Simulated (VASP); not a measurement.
# SnTe (Fm-3m) in VASP: further runs

SnTe is run at these levels: LDA; tasks: single point.

Program: VASP 6.6.1. These are calculated values, not measurements. Logs are shortened: lines on timing, memory, paths and dates and some standing lists are left out, and cuts for length are marked.

### 1 The cell of the first run

It takes space group Fm-3m (No. 225, cubic). Conventional cell: a = 6.302 Å, b = 6.302 Å, c = 6.302 Å, α = 90.00°, β = 90.00°, γ = 90.00°. Within 4.1 Å of Sn (site symmetry m-3m) lie 6 Te at 3.15 Å. Within 4.1 Å of Te (site symmetry m-3m) lie 6 Sn at 3.15 Å.

### 2 Single point, LDA

Contents of INCAR:

```
ALGO     = Normal         # electronic algorithm
EDIFF    = 1E-6           # SCF threshold, eV
ENCUT    = 500            # plane-wave cutoff, eV
GGA_COMPAT= False        
ISIF     = 2              # what is computed and relaxed
ISMEAR   = 0              # smearing method
LASPH    = True           # aspherical terms in the spheres
LCHARG   = False          # write CHGCAR
LREAL    = False          # projectors in reciprocal space
LWAVE    = False          # write WAVECAR
NBANDS   = 17             # bands
NELM     = 120            # most SCF steps
PREC     = Accurate       # precision mode
SIGMA    = 0.01           # smearing width, eV
```

Contents of KPOINTS:

```
k-points
0
Gamma
  6 6 6
```

Contents of POSCAR:

```
SnTe
1.0
    0.0000000000      3.1508500000      3.1508500000
    3.1508500000      0.0000000000      3.1508500000
    3.1508500000      3.1508500000      0.0000000000
Sn Te
1 1
Direct
    0.0000000000      0.0000000000      0.0000000000
    0.5000000000      0.5000000000      0.5000000000
```

Potentials or basis: VASP PAW LDA potentials, release 64 (Sn_d, Te).

Launch:

```bash
> cat potpaw_LDA.64/Sn_d/POTCAR potpaw_LDA.64/Te/POTCAR > POTCAR
> mpirun -np 1 vasp_std > vasp.out
```

OUTCAR:

```text
EDIFF = 1E-6
   ENCUT = 500
   ISIF = 2
   ISMEAR = 0
   LASPH = True
   LREAL = False
   NELM = 120
   PREC = Accurate

 ion  position               nearest neighbor table
   1  0.000  0.000  0.000-   2 3.15   2 3.15   2 3.15   2 3.15   2 3.15   2 3.15
   2  0.500  0.500  0.500-   1 3.15   1 3.15   1 3.15   1 3.15   1 3.15   1 3.15

  LATTYP: Found a face centered cubic cell.
 ALAT       =     6.3017000000

  Lattice vectors:

 A1 = (   0.0000000000,   3.1508500000,   3.1508500000)
 A2 = (   3.1508500000,   0.0000000000,   3.1508500000)
 A3 = (   3.1508500000,   3.1508500000,   0.0000000000)

Analysis of symmetry for initial positions (statically):
=====================================================================
 Subroutine PRICEL returns:
 Original cell was already a primitive cell.

 Routine SETGRP: Setting up the symmetry group for a
 face centered cubic supercell.

 Subroutine GETGRP returns: Found 48 space group operations
 (whereof 48 operations were pure point group operations)
 out of a pool of 48 trial point group operations.

The static configuration has the point symmetry O_h .

Analysis of symmetry for dynamics (positions and initial velocities):
=====================================================================
 Subroutine PRICEL returns:
 Original cell was already a primitive cell.

 Routine SETGRP: Setting up the symmetry group for a
 face centered cubic supercell.

 Subroutine GETGRP returns: Found 48 space group operations
 (whereof 48 operations were pure point group operations)
 out of a pool of 48 trial point group operations.

The dynamic configuration has the point symmetry O_h .

 Subroutine INISYM returns: Found 48 space group operations
 (whereof 48 operations are pure point group operations),
 and found     1 'primitive' translations

----------------------------------------------------------------------------------------

                                     Primitive cell

  volume of cell :      62.5624

  direct lattice vectors                    reciprocal lattice vectors
     0.000000000  3.150850000  3.150850000    -0.158687338  0.158687338  0.158687338
     3.150850000  0.000000000  3.150850000     0.158687338 -0.158687338  0.158687338
     3.150850000  3.150850000  0.000000000     0.158687338  0.158687338 -0.158687338

  length of vectors
     4.455974803  4.455974803  4.455974803     0.274854533  0.274854533  0.274854533

  position of ions in fractional coordinates (direct lattice)
     0.000000000  0.000000000  0.000000000
     0.500000000  0.500000000  0.500000000

  ion indices of the primitive-cell ions
   primitive index   ion index
                 1           1
                 2           2

----------------------------------------------------------------------------------------

 KPOINTS: k-points

Automatic generation of k-mesh.
 Grid dimensions read from file:
 generate k-points for:    6    6    6

 Generating k-lattice:

  Cartesian coordinates                     Fractional coordinates (reciprocal lattice)
    -0.026447890  0.026447890  0.026447890     0.166666667  0.000000000  0.000000000
     0.026447890 -0.026447890  0.026447890     0.000000000  0.166666667  0.000000000
     0.026447890  0.026447890 -0.026447890     0.000000000  0.000000000  0.166666667

  Length of vectors
     0.045809089  0.045809089  0.045809089

  Shift w.r.t. Gamma in fractional coordinates (k-lattice)
     0.000000000  0.000000000  0.000000000

 Subroutine IBZKPT returns following result:
 ===========================================

 Found     16 irreducible k-points:

 Following reciprocal coordinates:
            Coordinates               Weight
  0.000000  0.000000  0.000000      1.000000
  0.166667  0.000000  0.000000      8.000000
  0.333333  0.000000  0.000000      8.000000
  0.500000  0.000000  0.000000      4.000000
  0.166667  0.166667  0.000000      6.000000
  0.333333  0.166667  0.000000     24.000000
[... 8 lines left out ...]
 -0.333333  0.333333  0.166667     24.000000
 -0.333333  0.500000  0.166667     12.000000
   k-points           NKPTS =     16   k-points in BZ     NKDIM =     16   number of bands    NBANDS=     17
   number of dos      NEDOS =    301   number of ions     NIONS =      2
   total plane-waves  NPLWV =  32768
   dimension x,y,z NGX =    32 NGY =   32 NGZ =   32
   dimension x,y,z NGXF=    64 NGYF=   64 NGZF=   64
   ions per type =               1   1
   NGX,Y,Z   is equivalent  to a cutoff of  11.94, 11.94, 11.94 a.u.
   NGXF,Y,Z  is equivalent  to a cutoff of  23.88, 23.88, 23.88 a.u.
 SYSTEM =  unknown system
   PREC   = accura    normal or accurate (medium, high low for compatibility)
   ISTART =      0    job   : 0-new  1-cont  2-samecut
   ICHARG =      2    charge: 1-file 2-atom 10-const
   ISPIN  =      1    spin polarized calculation?
   LNONCOLLINEAR =      F non collinear calculations
   LSORBIT =      F    spin-orbit coupling
   LASPH  =      T    aspherical Exc in radial PAW
   ENCUT  =  500.0 eV  36.75 Ry    6.06 a.u.   8.12  8.12  8.12*2*pi/ulx,y,z
   NELM   =    120;   NELMIN=  2; NELMDL= -5     # of ELM steps
   EDIFF  = 0.1E-05   stopping-criterion for ELM
   LREAL  =      F    real-space projection
   EDIFFG = 0.1E-04   stopping-criterion for IOM
   NSW    =      0    number of steps for IOM
   IBRION =     -1    ionic relax: 0-MD 1-quasi-New 2-CG
   NFREE  =      0    steps in history (QN), initial steepest desc. (CG)
   ISIF   =      2    stress and relaxation
   ISYM   =      2    0-nonsym 1-usesym 2-fastsym
   POTIM  = 0.5000    time-step for ionic-motion
   TEBEG  =    0.0;   TEEND  =   0.0 temperature during run
   PSTRESS=    0.0 pullay stress
   NELECT =      20.0000    total number of electrons
   NUPDOWN=      -1.0000    fix difference up-down
   EMIN   =  10.00;   EMAX   =-10.00  energy-range for DOS
   EFERMI =   0.00;   METHOD = LEGACY
   ISMEAR =     0;   SIGMA  =   0.01  broadening in eV -4-tet -1-fermi 0-gaus
   EFERMI_NEDOS =   21; number of points for ismear=-14 and -15
   IALGO  =     38    algorithm
   IMIX   =      4    mixing-type and parameters
     AMIX     =   0.40;   BMIX     =  1.00
     AMIX_MAG =   1.60;   BMIX_MAG =  1.00
  volume/ion in A,a.u.               =      31.28       211.10
  Fermi-wavevector in a.u.,A,eV,Ry     =   1.119387  2.115336 17.048485  1.253028
  Thomas-Fermi vector in A             =   2.256026
   LORBIT       =      0    0 simple, 1 ext, 2 COOP (PROOUT), +10 PAW based schemes
   GGA     = CA    functional components
   LHFCALC =     F    Hartree Fock is set to
   AEXX    =    0.0000 exact exchange contribution
   IVDW    =     0    specifies the selected vdW correction
   LEPSILON=     F    determine dielectric tensor
   LRPA    =     F    only Hartree local field effects (RPA)
 non-spin polarized calculation
 Gauss-broadening in eV      SIGMA  =   0.01
  energy-cutoff  :      500.00
  volume of cell :       62.56
 maximum number of plane-waves:      1639
   NGX = 17   NGY = 17   NGZ = 17

 number of electron      20.0000011 magnetization

 Free energy of the ion-electron system (eV)
  ---------------------------------------------------
  ext. energy  EPLUGINS =         0.00000000
  ---------------------------------------------------
  free energy    TOTEN  =        -8.82529842 eV

  energy without entropy =       -8.82529842  energy(sigma->0) =       -8.82529842

 E-fermi :   6.7536     XC(G=0):  -9.7425

 val. band max:        6.6802904567   @ k =   0.5000   0.0000   0.0000
 cond. band min:       6.7977329986   @ k =   0.5000   0.0000   0.0000
 fundamental gap:      0.1174425418
 Fermi energy:         6.7536441186

 k-point     1 :       0.0000    0.0000    0.0000
  band No.  band energies     occupation
      1     -15.0721      2.00000
      2     -15.0721      2.00000
      3     -15.0626      2.00000
      4     -15.0626      2.00000
      5     -15.0626      2.00000
      6      -6.0865      2.00000
[... 9 lines left out ...]
     16      11.5106      0.00000
     17      13.4994      0.00000

 k-point     2 :       0.1667    0.0000    0.0000
  band No.  band energies     occupation
      1     -15.0732      2.00000
      2     -15.0732      2.00000
      3     -15.0621      2.00000
      4     -15.0610      2.00000
      5     -15.0610      2.00000
      6      -5.8554      2.00000
[... 9 lines left out ...]
     16      12.0652      0.00000
     17      15.1603      0.00000

 k-point     3 :       0.3333    0.0000    0.0000
  band No.  band energies     occupation
      1     -15.0758      2.00000
      2     -15.0758      2.00000
      3     -15.0613      2.00000
      4     -15.0575      2.00000
      5     -15.0575      2.00000
      6      -5.2533      2.00000
[... 9 lines left out ...]
     16      13.5785      0.00000
     17      17.3359      0.00000

 k-point     4 :       0.5000    0.0000    0.0000
  band No.  band energies     occupation
      1     -15.0772      2.00000
      2     -15.0772      2.00000
      3     -15.0609      2.00000
      4     -15.0556      2.00000
      5     -15.0556      2.00000
      6      -4.8052      2.00000
[... 9 lines left out ...]
     16      15.5744      0.00000
     17      15.5744      0.00000

 k-point     5 :       0.1667    0.1667    0.0000
  band No.  band energies     occupation
      1     -15.0760      2.00000
      2     -15.0709      2.00000
      3     -15.0635      2.00000
      4     -15.0598      2.00000
      5     -15.0598      2.00000
      6      -5.7798      2.00000
[... 9 lines left out ...]
     16      12.9271      0.00000
     17      13.9524      0.00000

 k-point     6 :       0.3333    0.1667    0.0000
  band No.  band energies     occupation
      1     -15.0794      2.00000
      2     -15.0717      2.00000
      3     -15.0631      2.00000
      4     -15.0575      2.00000
      5     -15.0566      2.00000
      6      -5.3023      2.00000
[... 9 lines left out ...]
     16      14.4204      0.00000
     17      15.7963      0.00000

 k-point     7 :       0.5000    0.1667    0.0000
  band No.  band energies     occupation
      1     -15.0801      2.00000
      2     -15.0745      2.00000
      3     -15.0607      2.00000
      4     -15.0565      2.00000
      5     -15.0548      2.00000
      6      -4.7469      2.00000
[... 9 lines left out ...]
     16      15.6671      0.00000
     17      16.1551      0.00000

 k-point     8 :      -0.3333    0.1667    0.0000
  band No.  band energies     occupation
      1     -15.0775      2.00000
      2     -15.0762      2.00000
      3     -15.0600      2.00000
      4     -15.0568      2.00000
      5     -15.0565      2.00000
      6      -4.8954      2.00000
[... 9 lines left out ...]
     16      14.8362      0.00000
     17      16.5559      0.00000

 k-point     9 :      -0.1667    0.1667    0.0000
  band No.  band energies     occupation
      1     -15.0755      2.00000
      2     -15.0739      2.00000
      3     -15.0616      2.00000
      4     -15.0596      2.00000
      5     -15.0582      2.00000
      6      -5.4972      2.00000
[... 9 lines left out ...]
     16      14.1813      0.00000
     17      14.5829      0.00000

 k-point    10 :       0.3333    0.3333    0.0000
  band No.  band energies     occupation
      1     -15.0850      2.00000
      2     -15.0685      2.00000
      3     -15.0655      2.00000
      4     -15.0543      2.00000
      5     -15.0543      2.00000
      6      -5.0130      2.00000
[... 9 lines left out ...]
     16      15.6821      0.00000
     17      15.9763      0.00000

 k-point    11 :       0.5000    0.3333    0.0000
  band No.  band energies     occupation
      1     -15.0866      2.00000
      2     -15.0695      2.00000
      3     -15.0644      2.00000
      4     -15.0534      2.00000
      5     -15.0527      2.00000
      6      -4.5993      2.00000
[... 9 lines left out ...]
     16      16.2620      0.00000
     17      16.8331      0.00000

 k-point    12 :      -0.3333    0.3333    0.0000
  band No.  band energies     occupation
      1     -15.0827      2.00000
      2     -15.0731      2.00000
      3     -15.0604      2.00000
      4     -15.0561      2.00000
      5     -15.0541      2.00000
      6      -4.5241      2.00000
[... 9 lines left out ...]
     16      14.3945      0.00000
     17      16.6859      0.00000

 k-point    13 :       0.5000    0.5000    0.0000
  band No.  band energies     occupation
      1     -15.0900      2.00000
      2     -15.0673      2.00000
      3     -15.0665      2.00000
      4     -15.0514      2.00000
      5     -15.0514      2.00000
      6      -4.5072      2.00000
[... 9 lines left out ...]
     16      17.2492      0.00000
     17      17.8095      0.00000

 k-point    14 :       0.5000    0.3333    0.1667
  band No.  band energies     occupation
      1     -15.0821      2.00000
      2     -15.0722      2.00000
      3     -15.0622      2.00000
      4     -15.0560      2.00000
      5     -15.0544      2.00000
      6      -4.8292      2.00000
[... 9 lines left out ...]
     16      15.0951      0.00000
     17      15.7698      0.00000

 k-point    15 :      -0.3333    0.3333    0.1667
  band No.  band energies     occupation
      1     -15.0825      2.00000
      2     -15.0733      2.00000
      3     -15.0593      2.00000
      4     -15.0583      2.00000
      5     -15.0529      2.00000
      6      -4.5237      2.00000
[... 9 lines left out ...]
     16      16.5797      0.00000
     17      16.6956      0.00000

 k-point    16 :      -0.3333    0.5000    0.1667
  band No.  band energies     occupation
      1     -15.0861      2.00000
      2     -15.0706      2.00000
      3     -15.0628      2.00000
      4     -15.0553      2.00000
      5     -15.0514      2.00000
      6      -4.4407      2.00000
[... 9 lines left out ...]
     16      16.8216      0.00000
     17      17.9626      0.00000

------------------------ aborting loop because EDIFF is reached ----------------------------------------

  FORCE on cell =-STRESS in cart. coord.  units (eV):
  Direction    XX          YY          ZZ          XY          YZ          ZX
  --------------------------------------------------------------------------------------
  -------------------------------------------------------------------------------------
  Total       -0.5992401     -0.5992401     -0.5992401     -0.0000000     -0.0000000      0.0000000
  in kB      -15.3461094    -15.3461094    -15.3461094     -0.0000000     -0.0000000      0.0000000
  external PRESSURE =     -15.3461094 kB  Pullay stress =       0.0000000 kB

 VOLUME and BASIS-vectors are now :
 -----------------------------------------------------------------------------
  energy-cutoff  :      500.00
  volume of cell :       62.56
      direct lattice vectors                 reciprocal lattice vectors
     0.000000000  3.150850000  3.150850000    -0.158687338  0.158687338  0.158687338
     3.150850000  0.000000000  3.150850000     0.158687338 -0.158687338  0.158687338
     3.150850000  3.150850000  0.000000000     0.158687338  0.158687338 -0.158687338

 POSITION                                       TOTAL-FORCE (eV/Angst)
 -----------------------------------------------------------------------------------
      0.00000      0.00000      0.00000        -0.000000     -0.000000     -0.000000
      3.15085      3.15085      3.15085         0.000000      0.000000      0.000000
 -----------------------------------------------------------------------------------
    total drift:                                0.000000     -0.000000     -0.000000

  FREE ENERGIE OF THE ION-ELECTRON SYSTEM (eV)
  ---------------------------------------------------
  free  energy   TOTEN  =        -8.8252984154 eV

  energy  without entropy=       -8.8252984154  energy(sigma->0) =       -8.82529842
```

Run time: 8.9 s. Hardware: 1 thread of AMD EPYC 7R13 (Zen 3), shared host; peak memory 0.13 GiB.

Results:

* Free energy: -8.8253 eV
* Pressure: -1.5 GPa
* Band gap on the k mesh: 0.12 eV

Caveat: semilocal functionals underestimate gaps, and a narrow one can read as zero; spin-orbit coupling is left out, which moves the levels of the heavy elements. A k mesh can miss the band edges.

(Part 1 of 2 ends here.)
